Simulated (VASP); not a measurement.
# SrO (Fm-3m) in VASP: relaxation of cell and atoms with LDA

Aim: the relaxation of cell and atoms of SrO with LDA.

All numbers are computed with VASP 6.6.1; they aren't measurements. Logs are shortened: lines on timing, memory, paths and dates and some standing lists are left out, and cuts for length are marked.

**1. The cell of the first run**

Symmetry: Fm-3m, No. 225, cubic system. The conventional cell has a = 5.140 Å, b = 5.140 Å, c = 5.140 Å, α = 90.00°, β = 90.00°, γ = 90.00°. Sr (site symmetry m-3m) has 6 O at 2.57 Å within 3.4 Å. Within 3.4 Å of O (site symmetry m-3m) lie 6 Sr at 2.57 Å.

**2. Relaxation of cell and atoms, LDA**

INCAR reads:

```
  PREC = Accurate
  ENCUT = 600
  EDIFF = 1E-7
  ISMEAR = 0
  SIGMA = 0.02
  LREAL = F
  LASPH = T
  NELM = 120
  ALGO = Normal
  ISIF = 3
  LWAVE = F
  LCHARG = F
  IBRION = 2
  NSW = 100
  EDIFFG = -0.005
  GGA_COMPAT = F
  NELMIN = 4
```

KPOINTS reads:

```
Automatic mesh
0
Gamma
  8 8 8
```

POSCAR reads:

```
SrO
1.0
    0.0000000000      2.5698000000      2.5698000000
    2.5698000000      0.0000000000      2.5698000000
    2.5698000000      2.5698000000      0.0000000000
Sr O
1 1
Direct
    0.0000000000      0.0000000000      0.0000000000
    0.5000000000      0.5000000000      0.5000000000
```

Potentials or basis: VASP PAW LDA potentials, release 64 (Sr_sv, O).

Started as:

```sh
cat potpaw_LDA.64/Sr_sv/POTCAR potpaw_LDA.64/O/POTCAR > POTCAR
mpirun -np 1 vasp_std > vasp.out
```

OUTCAR:

```text
PREC = Accurate
   ENCUT = 600
   EDIFF = 1E-7
   ISMEAR = 0
   LREAL = F
   LASPH = T
   NELM = 120
   ISIF = 3
   IBRION = 2
   NSW = 100
   EDIFFG = -0.005
   NELMIN = 4

 ion  position               nearest neighbor table
   1  0.000  0.000  0.000-   2 2.57   2 2.57   2 2.57   2 2.57   2 2.57   2 2.57
   2  0.500  0.500  0.500-   1 2.57   1 2.57   1 2.57   1 2.57   1 2.57   1 2.57

  LATTYP: Found a face centered cubic cell.
 ALAT       =     5.1396000000

  Lattice vectors:

 A1 = (   0.0000000000,   2.5698000000,   2.5698000000)
 A2 = (   2.5698000000,   0.0000000000,   2.5698000000)
 A3 = (   2.5698000000,   2.5698000000,   0.0000000000)

Analysis of symmetry for initial positions (statically):
=====================================================================
 Subroutine PRICEL returns:
 Original cell was already a primitive cell.

 Routine SETGRP: Setting up the symmetry group for a
 face centered cubic supercell.

 Subroutine GETGRP returns: Found 48 space group operations
 (whereof 48 operations were pure point group operations)
 out of a pool of 48 trial point group operations.

The static configuration has the point symmetry O_h .

Analysis of symmetry for dynamics (positions and initial velocities):
=====================================================================
 Subroutine PRICEL returns:
 Original cell was already a primitive cell.

 Routine SETGRP: Setting up the symmetry group for a
 face centered cubic supercell.

 Subroutine GETGRP returns: Found 48 space group operations
 (whereof 48 operations were pure point group operations)
 out of a pool of 48 trial point group operations.

The dynamic configuration has the point symmetry O_h .

 Subroutine INISYM returns: Found 48 space group operations
 (whereof 48 operations are pure point group operations),
 and found     1 'primitive' translations

----------------------------------------------------------------------------------------

                                     Primitive cell

  volume of cell :      33.9413

  direct lattice vectors                    reciprocal lattice vectors
     0.000000000  2.569800000  2.569800000    -0.194567671  0.194567671  0.194567671
     2.569800000  0.000000000  2.569800000     0.194567671 -0.194567671  0.194567671
     2.569800000  2.569800000  0.000000000     0.194567671  0.194567671 -0.194567671

  length of vectors
     3.634246013  3.634246013  3.634246013     0.337001091  0.337001091  0.337001091

  position of ions in fractional coordinates (direct lattice)
     0.000000000  0.000000000  0.000000000
     0.500000000  0.500000000  0.500000000

  ion indices of the primitive-cell ions
   primitive index   ion index
                 1           1
                 2           2

----------------------------------------------------------------------------------------

 KPOINTS: Automatic mesh

Automatic generation of k-mesh.
 Grid dimensions read from file:
 generate k-points for:    8    8    8

 Generating k-lattice:

  Cartesian coordinates                     Fractional coordinates (reciprocal lattice)
    -0.024320959  0.024320959  0.024320959     0.125000000  0.000000000  0.000000000
     0.024320959 -0.024320959  0.024320959     0.000000000  0.125000000  0.000000000
     0.024320959  0.024320959 -0.024320959     0.000000000  0.000000000  0.125000000

  Length of vectors
     0.042125136  0.042125136  0.042125136

  Shift w.r.t. Gamma in fractional coordinates (k-lattice)
     0.000000000  0.000000000  0.000000000

 Subroutine IBZKPT returns following result:
 ===========================================

 Found     29 irreducible k-points:

 Following reciprocal coordinates:
            Coordinates               Weight
  0.000000  0.000000  0.000000      1.000000
  0.125000  0.000000  0.000000      8.000000
  0.250000  0.000000  0.000000      8.000000
  0.375000  0.000000  0.000000      8.000000
  0.500000  0.000000  0.000000      4.000000
  0.125000  0.125000  0.000000      6.000000
[... 16 lines left out ...]
  0.500000  0.250000  0.125000     48.000000
 -0.375000  0.250000  0.125000     24.000000
 [... further k-points ...]
   k-points           NKPTS =     29   k-points in BZ     NKDIM =     29   number of bands    NBANDS=     12
   number of dos      NEDOS =    301   number of ions     NIONS =      2
   total plane-waves  NPLWV =  27000
   dimension x,y,z NGX =    30 NGY =   30 NGZ =   30
   dimension x,y,z NGXF=    60 NGYF=   60 NGZF=   60
   ions per type =               1   1
   NGX,Y,Z   is equivalent  to a cutoff of  13.72, 13.72, 13.72 a.u.
   NGXF,Y,Z  is equivalent  to a cutoff of  27.45, 27.45, 27.45 a.u.
 SYSTEM =  unknown system
   PREC   = accura    normal or accurate (medium, high low for compatibility)
   ISTART =      0    job   : 0-new  1-cont  2-samecut
   ICHARG =      2    charge: 1-file 2-atom 10-const
   ISPIN  =      1    spin polarized calculation?
   LNONCOLLINEAR =      F non collinear calculations
   LSORBIT =      F    spin-orbit coupling
   LASPH  =      T    aspherical Exc in radial PAW
   ENCUT  =  600.0 eV  44.10 Ry    6.64 a.u.   7.26  7.26  7.26*2*pi/ulx,y,z
   NELM   =    120;   NELMIN=  4; NELMDL= -5     # of ELM steps
   EDIFF  = 0.1E-06   stopping-criterion for ELM
   LREAL  =      F    real-space projection
   EDIFFG = -.5E-02   stopping-criterion for IOM
   NSW    =    100    number of steps for IOM
   IBRION =      2    ionic relax: 0-MD 1-quasi-New 2-CG
   NFREE  =      1    steps in history (QN), initial steepest desc. (CG)
   ISIF   =      3    stress and relaxation
   ISYM   =      2    0-nonsym 1-usesym 2-fastsym
   POTIM  = 0.5000    time-step for ionic-motion
   TEBEG  =    0.0;   TEEND  =   0.0 temperature during run
   PSTRESS=    0.0 pullay stress
   NELECT =      16.0000    total number of electrons
   NUPDOWN=      -1.0000    fix difference up-down
   EMIN   =  10.00;   EMAX   =-10.00  energy-range for DOS
   EFERMI =   0.00;   METHOD = LEGACY
   ISMEAR =     0;   SIGMA  =   0.02  broadening in eV -4-tet -1-fermi 0-gaus
   EFERMI_NEDOS =   21; number of points for ismear=-14 and -15
   IALGO  =     38    algorithm
   IMIX   =      4    mixing-type and parameters
     AMIX     =   0.40;   BMIX     =  1.00
     AMIX_MAG =   1.60;   BMIX_MAG =  1.00
  volume/ion in A,a.u.               =      16.97       114.52
  Fermi-wavevector in a.u.,A,eV,Ry     =   1.274106  2.407711 22.086959  1.623346
  Thomas-Fermi vector in A             =   2.406892
   LORBIT       =      0    0 simple, 1 ext, 2 COOP (PROOUT), +10 PAW based schemes
   GGA     = CA    functional components
   LHFCALC =     F    Hartree Fock is set to
   AEXX    =    0.0000 exact exchange contribution
   IVDW    =     0    specifies the selected vdW correction
   LEPSILON=     F    determine dielectric tensor
   LRPA    =     F    only Hartree local field effects (RPA)
 conjugate gradient relaxation of ions
 non-spin polarized calculation
 Gauss-broadening in eV      SIGMA  =   0.02
  energy-cutoff  :      600.00
  volume of cell :       33.94
 maximum number of plane-waves:      1158
 NGX is ok and might be reduce to    30

--------------------------------------- Ionic step        1  -------------------------------------------

 number of electron      15.9999997 magnetization

 Free energy of the ion-electron system (eV)
  ---------------------------------------------------
  ext. energy  EPLUGINS =         0.00000000
  ---------------------------------------------------
  free energy    TOTEN  =       -13.37668003 eV

  energy without entropy =      -13.37668003  energy(sigma->0) =      -13.37668003

------------------------ aborting loop because EDIFF is reached ----------------------------------------

  FORCE on cell =-STRESS in cart. coord.  units (eV):
  Direction    XX          YY          ZZ          XY          YZ          ZX
  --------------------------------------------------------------------------------------
  -------------------------------------------------------------------------------------
  Total       -0.7593652     -0.7593652     -0.7593652     -0.0000000      0.0000000      0.0000000
  in kB      -35.8453875    -35.8453875    -35.8453875     -0.0000000      0.0000000      0.0000000
  external PRESSURE =     -35.8453875 kB  Pullay stress =       0.0000000 kB
[... 57 lines left out ...]
  energy  without entropy=      -13.3877896268  energy(sigma->0) =      -13.38778963

--------------------------------------- Ionic step        3  -------------------------------------------

 number of electron      15.9999998 magnetization

 Free energy of the ion-electron system (eV)
  ---------------------------------------------------
  ext. energy  EPLUGINS =         0.00000000
  ---------------------------------------------------
  free energy    TOTEN  =       -13.39122777 eV

  energy without entropy =      -13.39122777  energy(sigma->0) =      -13.39122777

 E-fermi :   1.6935     XC(G=0): -10.7117

 val. band max:        1.5359226926   @ k =   0.0000   0.0000   0.0000
 cond. band min:       4.6038592413   @ k =   0.5000   0.5000   0.0000
 fundamental gap:      3.0679365487
 Fermi energy:         1.6935105264

 k-point     1 :       0.0000    0.0000    0.0000
  band No.  band energies     occupation
      1     -30.4200      2.00000
      2     -13.2734      2.00000
      3     -12.1010      2.00000
      4     -12.1010      2.00000
      5     -12.1010      2.00000
      6       1.5359      2.00000
      7       1.5359      2.00000
      8       1.5359      2.00000
      9       5.6199      0.00000
     10       7.7218      0.00000
     11       7.7218      0.00000
     12       7.7218      0.00000
[... 331 lines left out ...]
 k-point    24 :      -0.3750    0.2500    0.1250
  band No.  band energies     occupation
      1     -30.2216      2.00000
      2     -14.6283      2.00000
      3     -12.5631      2.00000
      4     -12.3723      2.00000
      5     -11.1888      2.00000
      6      -0.1346      2.00000
      7       0.6213      2.00000
      8       0.7212      2.00000
      9       7.9278      0.00000
     10       8.2938      0.00000
     11      11.1362      0.00000
     12      11.2430      0.00000

 [... further k-points ...]
[... 5 lines left out ...]
  --------------------------------------------------------------------------------------
  -------------------------------------------------------------------------------------
  Total        0.0003207      0.0003207      0.0003207     -0.0000000      0.0000000      0.0000000
  in kB        0.0157197      0.0157197      0.0157197     -0.0000000      0.0000000      0.0000000
  external PRESSURE =       0.0157197 kB  Pullay stress =       0.0000000 kB
[... 17 lines left out ...]
  FREE ENERGIE OF THE ION-ELECTRON SYSTEM (eV)
  ---------------------------------------------------
  free  energy   TOTEN  =       -13.3912277675 eV

  energy  without entropy=      -13.3912277675  energy(sigma->0) =      -13.39122777

 reached required accuracy - stopping structural energy minimisation
```

It took 36 s on 1 thread of Intel Xeon 8481C, shared host; peak memory 0.16 GiB.

What came out:

* Free energy: -13.3912 eV
* Relaxed volume: 16.34 Å³/atom
* Relaxed cell: a = 3.589 Å, b = 3.589 Å, c = 3.589 Å, α = 60.00°, β = 60.00°, γ = 60.00°
* Space group after relaxing (to 0.1 Å): Fm-3m (No. 225)
* Energy gained by relaxing: 7.3 meV/atom
* Ionic steps: 3
* Pressure after relaxing: 0.0 GPa
* Band gap on the k mesh: 3.07 eV (least direct gap 3.12 eV)

Step by step:
| step | energy change (eV) | largest force (eV/Å) | pressure (GPa) | volume (Å³) |
| --- | --- | --- | --- | --- |
| 1 | 0.0000 | 0.0000 | -3.58 | 33.94 |
| 2 | -0.0111 | 0.0000 | 1.94 | 32.11 |
| 3 | -0.0145 | 0.0000 | 0.00 | 32.69 |

Final structure:
```
CELL_PARAMETERS angstrom
0.00000 2.53776 2.53776
2.53776 0.00000 2.53776
2.53776 2.53776 0.00000
ATOMIC_POSITIONS crystal
Sr 0.00000 0.00000 0.00000
O 0.50000 0.50000 0.50000
```

A k mesh can miss the band edges. Expect the measured gap to be larger: semilocal functionals such as LDA lack the derivative discontinuity.
